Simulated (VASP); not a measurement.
A run of VASP 6.6.1:

File INCAR:

```
PREC     = Accurate       # precision mode
ENCUT    = 600            # plane-wave cutoff, eV
EDIFF    = 1E-6           # SCF threshold, eV
ISMEAR   = 0              # smearing method
SIGMA    = 0.1            # smearing width, eV
LREAL    = F              # projectors in reciprocal space
LASPH    = T              # aspherical terms in the spheres
NELM     = 200            # most SCF steps
ALGO     = Normal         # electronic algorithm
ISIF     = 2              # what is computed and relaxed
LWAVE    = F              # write WAVECAR
LCHARG   = F              # write CHGCAR
ISPIN    = 2              # spin polarisation
MAGMOM   = 0.8            # initial moments
LORBIT   = 11             # projections on sites
LMAXMIX  = 4              # l up to which the mixer works
NBANDS   = 15             # bands
GGA_COMPAT= F
```

The input KPOINTS:

```
Automatic mesh
0
Gamma
  20 20 20
```

The input POSCAR:

```
Ni
1.0
    0.0000000000      1.7756500000      1.7756500000
    1.7756500000      0.0000000000      1.7756500000
    1.7756500000      1.7756500000      0.0000000000
Ni
1
Direct
    0.0000000000      0.0000000000      0.0000000000
```

Potentials or basis: VASP PAW LDA potentials, release 64 (Ni).

Launch:

```sh
$ cat potpaw_LDA.64/Ni/POTCAR > POTCAR
$ mpirun -np 1 vasp_std > vasp.out
```

Hardware: 1 thread of Intel Xeon 8481C, on a shared host.

How long does it take, and how much memory?

Run time: 86 s on 1 thread of Intel Xeon 8481C, on a shared host, peak memory 0.19 GiB. Counts: scf iterations 13, k points 256.
